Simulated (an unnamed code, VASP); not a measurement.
## Two plane-wave programs on Ga3Se

```
Se Ga
1.0
     4.43246    0.00000    0.00000
     0.00000    4.43246    0.00000
     0.00000    0.00000    4.43246
Se Ga
1 3
Direct
  0.00000 0.00000 0.00000
  0.50000 0.50000 0.00000
  0.50000 0.00000 0.50000
  0.00000 0.50000 0.50000
```

Alike in both runs: task relaxation of cell and atoms; functional PBE; k mesh 6 × 6 × 6; occupations fermi-dirac, width 0.05 eV; no spin polarisation.

|  | VASP | unnamed code |
| --- | --- | --- |
| version | VASP 6.6.1 | unnamed code |
| potentials or method | VASP PAW PBE potentials, release 64 (Se, Ga_d) | unnamed-code PAW |
| plane-wave cutoff (eV) | 600 | 420 |
| valence electrons in the cell | 45 | 55 |

The unnamed code gave:

```
gap on the k mesh at the Fermi level, each at its own relaxed structure (eV)  : none
relaxed volume (Å³/atom)                                                      : 21.45
relaxed length of the cell vector where the two differ most in proportion (Å) : 4.411
```

**Question.** What did VASP give for the same quantities?

**Answer.** gap on the k mesh at the Fermi level, each at its own relaxed structure (eV): none; relaxed volume (Å³/atom): 21.46; relaxed length of the cell vector where the two differ most in proportion (Å): 4.411.

A gap of «none» marks a metal or a gap that the smearing closes. VASP's potentials hold 45 valence electrons a cell and the unnamed code's 55, so a difference there can come from the potentials and not from the codes.

Noted on the unnamed code's run: the plane-wave basis is chosen anew once the cell has moved, so the energies of steps on either side of that aren't comparable.

Run times:

- unnamed code: 5.7 s of wall time on 2 threads of an Arm Neoverse V2, started by `dft run input.yaml --threads 2 --pin off --max-ram 5632MiB --backend cpu --events-out ev --progress --plain --runs-dir out`.

Each time is that of a single run on a shared host, so it is rough. The unnamed code's time covers its whole relaxation, of 4 steps. The unnamed code was a development build.
